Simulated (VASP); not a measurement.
**W: single point with PBE**

W:

```
W
1.0
    -1.60609    1.60609    1.60609
     1.60609   -1.60609    1.60609
     1.60609    1.60609   -1.60609
W
1
Direct
  0.00000 0.00000 0.00000
```

```json
{"Program": "VASP 6.6.1", "Task": "single point", "Functional": "PBE", "Potentials or basis": "VASP PAW PBE potentials, release 64 (W_sv)", "Cutoff": "500 eV", "k mesh": "8 × 8 × 8", "Occupations": "gaussian, width 0.05 eV", "Spin": "no spin polarisation", "Dipole correction": "no", "Further INCAR settings": "ALGO = Normal; EDIFF = 1e-06; NBANDS = 13"}
```

The pressure is -7.1 GPa. The band gap on the k mesh is zero (bands 7 and 8 overlap by 6.01 eV).

Levels at points of the mesh, in eV from the Fermi level:
```csv
k point,band 4,band 5,band 6,band 7,band 8,band 9,band 10,band 11
"(0.00, 0.00, 0.00)",-37.62,-9.14,-0.91,-0.91,-0.91,2.40,2.40,14.66
"(0.50, 0.00, 0.00)",-37.62,-5.74,-3.11,0.78,2.27,3.20,6.01,10.63
"(0.50, 0.50, 0.50)",-38.40,-5.24,-5.24,5.10,5.10,5.10,8.15,8.15
```

It used 5.8 s of CPU time on 1 thread of Intel Xeon 8481C, with other jobs on the host.

Caveat: the cell stands under tension; spin-orbit coupling is left out, which moves the levels of the heavy elements.
